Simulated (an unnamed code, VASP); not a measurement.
**One calculation of Sc4PbF2, two programs**

```
CELL_PARAMETERS angstrom
6.91867 0.00000 0.00000
-3.45934 5.99175 0.00000
0.00000 0.00000 5.44388
ATOMIC_POSITIONS crystal
Sc 0.50000 0.00000 0.00000
Sc 0.00000 0.50000 0.00000
Sc 0.50000 0.50000 0.00000
Sc 0.00000 0.00000 0.50000
Pb 0.00000 0.00000 0.00000
F 0.33333 0.66667 0.00000
F 0.66667 0.33333 0.00000
```

Alike in both runs: functional PBE; k mesh 6 × 6 × 4; occupations gaussian, width 0.1 eV; no spin polarisation.

The unnamed code relaxed the structure, and its values are those at the end. VASP's run is a single point on that final structure, the one shown.

```csv
,VASP,unnamed code
version,VASP 6.6.1,unnamed code
potentials or method,"VASP PAW PBE potentials, release 64 (Sc_sv, Pb_d, F)","scalar-relativistic, plane waves, PAW"
plane-wave cutoff (eV),520,420
valence electrons in the cell,72,72
```

|  | VASP | unnamed code | unnamed code less VASP |
| --- | --- | --- | --- |
| gap on the k mesh at the Fermi level (eV) | none | none | - |
| pressure (GPa) | 0.1 | 0.0 | -0.17 |

A gap of «none» marks a metal or a gap that the smearing closes. The functional is the same, so the differences come from potentials, cutoffs and numerics.

Neither program's run includes spin-orbit coupling.

How long it took:

|  | unnamed code | VASP |
| --- | --- | --- |
| wall time | 84 s | not given |
| run on | 1 thread | 1 core |
| processor | AMD EPYC 7B13 (Zen 3) | Intel Xeon Platinum 8559C (Emerald Rapids) |
| launch command | `dft run input.yaml --threads 1 --pin off --max-ram 2560MiB --backend cpu --events-out ev --progress --plain --runs-dir out` | `mpirun -np 1 vasp_std > vasp.out` |

Each time is that of a single run on a host shared with other jobs, which can slow it. The unnamed code's time covers its whole relaxation, of 10 steps. The unnamed code was a development build. These times show the scale of the cost.
